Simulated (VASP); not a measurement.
A run of VASP 6.6.1 is set up as follows.

Contents of POSCAR:

```
Co
1.0
    0.0000000000      1.7289085811      1.7289085811
    1.7289085811      0.0000000000      1.7289085811
    1.7289085811      1.7289085811      0.0000000000
Co
1
Direct
    0.0000000000      0.0000000000      0.0000000000
```

The input INCAR.step1:

```
PREC = Accurate
ENCUT = 450
EDIFF = 1E-5
ISMEAR = -1
SIGMA = 0.1
LREAL = F
LASPH = T
NELM = 120
ALGO = Normal
ISIF = 2
LWAVE = T
LCHARG = F
GGA = PE
NBANDS = 10
GGA_COMPAT = F
KPAR = 8
```

File INCAR.step2:

```
PREC = Accurate
ENCUT = 450
EDIFF = 1E-6
ISMEAR = -1
SIGMA = 0.1
LREAL = F
LASPH = T
NELM = 120
ALGO = Normal
ISIF = 2
LWAVE = F
LCHARG = F
GGA = PE
LHFCALC = T
HFSCREEN = 0.2079
PRECFOCK = Normal
ISTART = 1
NBANDS = 10
GGA_COMPAT = F
KPAR = 8
```

KPOINTS

```
Automatic mesh
0
Gamma
  8 8 8
```

Potentials or basis: VASP PAW PBE potentials, release 64 (Co).

The run is started by

```sh
$ cat potpaw_PBE.64/Co/POTCAR > POTCAR
$ cp INCAR.step1 INCAR
$ mpirun -np 8 vasp_std > vasp.out
$ cp INCAR.step2 INCAR
$ mpirun -np 8 vasp_std > vasp.out
```

Problem. Estimate the pressure.

Solution. -11.6 GPa.

Problem. What does it give for the band gap on the k mesh?

Solution. Zero (an odd number of electrons rules out a gap without spin polarisation).

Caveat: the k points lie up to 0.39 Å⁻¹ apart, too coarse for converged energies and pressures of a metal; the PAW data sets were made with another functional, which shifts forces and pressure a little; the run has no spin polarisation. Spin polarisation is off, so any magnetic state and its effect on volume and gap are missing.

Run time: the HSE06 single point behind this took 3.7 min on 8 MPI ranks of Intel Xeon Platinum 8259CL (Skylake/Cascade Lake). The host was shared with other jobs.
